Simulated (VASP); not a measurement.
# SiC: relaxation of cell and atoms with PBE

Crystal: SiC.

```
CELL_PARAMETERS angstrom
0.00000 1.96783 1.96783
1.96783 0.00000 1.96783
1.96783 1.96783 0.00000
ATOMIC_POSITIONS crystal
Si 0.00000 0.00000 0.00000
C 0.25000 0.25000 0.25000
```

```yaml
Program: VASP 6.6.1
Task: relaxation of cell and atoms
Functional: PBE
Potentials_or_basis: VASP PAW PBE potentials, release 64 (Si, C)
Cutoff: 600 eV
k_mesh: 16 × 16 × 16
Occupations: gaussian, width 0.02 eV
Spin: no spin polarisation
Target_pressure: 125 GPa
Dipole_correction: no
Further_INCAR_settings: ALGO = Normal; EDIFF = 1e-07; IBRION = 2; EDIFFG = -0.004; NSW = 70; ISIF = 3
```

* Relaxed volume: 7.62 Å³/atom
* Relaxed cell: a = 2.783 Å, b = 2.783 Å, c = 2.783 Å, α = 60.00°, β = 60.00°, γ = 60.00°
* Space group after relaxing (to 0.1 Å): F-43m (No. 216)
* Energy change on relaxing (the run minimises the enthalpy): +2.0 meV/atom
* Ionic steps: 3
* Pressure after relaxing: 125.0 GPa
* Band gap on the k mesh: 1.01 eV (least direct gap 4.76 eV)

The path:
```
step  energy change (eV)  largest force (eV/Å)  pressure (GPa)  volume (Å³)
   1              0.0000                0.0000          124.81        15.24
   2              0.0152                0.0000          125.60        15.22
   3              0.0040                0.0000          125.02        15.24
```

Final structure:
```
CELL_PARAMETERS angstrom
0.00000 1.96761 1.96761
1.96761 0.00000 1.96761
1.96761 1.96761 0.00000
ATOMIC_POSITIONS crystal
Si 0.00000 0.00000 0.00000
C 0.25000 0.25000 0.25000
```

Levels at points of the mesh, in eV from the valence-band top:
```tsv
k point	band 1	band 2	band 3	band 4	band 5	band 6	band 7	band 8
(0.00, 0.00, 0.00)	-18.00	0.00	0.00	0.00	9.81	9.81	9.81	9.95
(0.50, 0.00, 0.00)	-13.15	-10.40	-1.08	-1.08	8.44	8.58	8.58	11.81
(0.50, 0.50, 0.00)	-11.37	-8.93	-3.75	-3.75	1.01	5.57	17.87	17.87
```

Wall time 30 s on 1 thread of Intel Xeon 8481C, with other jobs on the host, peak memory 0.15 GiB.

Caveat: the cell is relaxed towards a set pressure, so the run minimises the enthalpy, not the energy. A k mesh can miss the band edges.
